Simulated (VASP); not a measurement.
Wanted: the native input for a VASP 6.6.1 run.

- Task: single point
- Functional: PBE
- Potentials or basis: VASP PAW PBE potentials, release 64 (Cu, I)
- Cutoff: 520 eV
- k mesh: 14 × 14 × 14
- Occupations: gaussian, width 0.15 eV
- Spin: no spin polarisation
- Dipole correction: no
- Further INCAR settings: ALGO = Normal; EDIFF = 1e-07; NBANDS = 16

The structure of CuI lies in POSCAR:

```
CuI
1.0
    0.0000000000      2.8620890000      2.8620890000
    2.8620890000      0.0000000000      2.8620890000
    2.8620890000      2.8620890000      0.0000000000
Cu I
1 1
Direct
    0.0494119352      0.0000000000      0.0000000000
    0.5000000000      0.5000000000      0.5000000000
```

This cell differs from its parent crystal: all Cu atoms moved -0.200 Å, as atom 1 towards its neighbour atom 1 (Cu) at 4.048 Å.

The input as run:

INCAR

```
ALGO = Normal ; EDIFF = 1E-7
ENCUT = 520 ; GGA = PE
ISIF = 2 ; ISMEAR = 0
LASPH = T ; LCHARG = F
LREAL = F ; LWAVE = F
NBANDS = 16 ; NELM = 100
PREC = Accurate ; SIGMA = 0.15
```

KPOINTS

```
k-points
0
Gamma
  14 14 14
```

Potentials or basis: VASP PAW PBE potentials, release 64 (Cu, I).

Run with:

```console
$ cat potpaw_PBE.64/Cu/POTCAR potpaw_PBE.64/I/POTCAR > POTCAR
$ mpirun -np 1 vasp_std > vasp.out
```

It gave:

```
Pressure               : 0.9 GPa
Largest force          : 0.031 eV/Å
Band gap on the k mesh : zero (bands 9 and 10 overlap by 0.39 eV)
```

Caveat: the cell differs from its parent crystal (all Cu atoms moved -0.200 Å, as atom 1 towards its neighbour atom 1 (Cu) at 4.048 Å); semilocal functionals underestimate gaps, and a narrow one can read as zero; spin-orbit coupling is left out, which moves the levels of the heavy elements.

It took 2.4 min on 1 thread of Intel(R) Xeon(R) 6975P-C (Granite Rapids) (shared host), peak memory 0.44 GiB.
